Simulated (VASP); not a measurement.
Write the native input for VASP 6.6.1 that does the following.

| Property | Result |
| --- | --- |
| Task | single point |
| Functional | PBEsol |
| Potentials or basis | VASP PAW PBE potentials, release 64 (Cs_sv, Cl) |
| Cutoff | 500 eV |
| k mesh | 2 × 2 × 2 |
| Occupations | gaussian, width 0.1 eV |
| Spin | collinear spin, zero start |
| Starting moments | [0.0, 0.0] μB |
| Dipole correction | no |
| Further INCAR settings | ALGO = Normal; EDIFF = 1e-06; NBANDS = 19 |

The structure of CsCl lies in POSCAR:

```
CsCl
1.0
    0.0000000000      3.4983496952      3.4983496952
    3.4983496952      0.0000000000      3.4983496952
    3.4983496952      3.4983496952      0.0000000000
Cs Cl
1 1
Direct
    0.0000000000      0.0000000000      0.0000000000
    0.5000000000      0.5000000000      0.5000000000
```

One way to write it, as run:

INCAR

```
ALGO = Normal ; EDIFF = 1E-6
ENCUT = 500 ; GGA = PS
GGA_COMPAT = F ; ISIF = 2
ISMEAR = 0 ; ISPIN = 2
LASPH = T ; LCHARG = F
LORBIT = 11 ; LREAL = F
LWAVE = F ; MAGMOM = 0 0
NBANDS = 19 ; NELM = 200
PREC = Accurate ; SIGMA = 0.1
```

KPOINTS

```
k-points
0
Gamma
  2 2 2
```

Potentials or basis: VASP PAW PBE potentials, release 64 (Cs_sv, Cl).

Run with:

```console
$ cat potpaw_PBE.64/Cs_sv/POTCAR potpaw_PBE.64/Cl/POTCAR > POTCAR
$ mpirun -np 1 vasp_std > vasp.out
```

It gave:

The pressure is -0.4 GPa, the band gap on the k mesh is 4.77 eV, indirect (least direct gap 4.79 eV) and the net moment is 0.00 μB per cell. The valence electrons inside the program's atomic spheres are Cs 6.57; Cl 5.11.

Caveat: the k points lie up to 0.78 Å⁻¹ apart; the PAW data sets were made with another functional, which shifts forces and pressure a little; spin-orbit coupling is left out, which moves the levels of the heavy elements.

Wall time 8.7 s on 1 thread of Intel(R) Xeon(R) 6975P-C (Granite Rapids), on a shared host, peak memory 0.22 GiB.
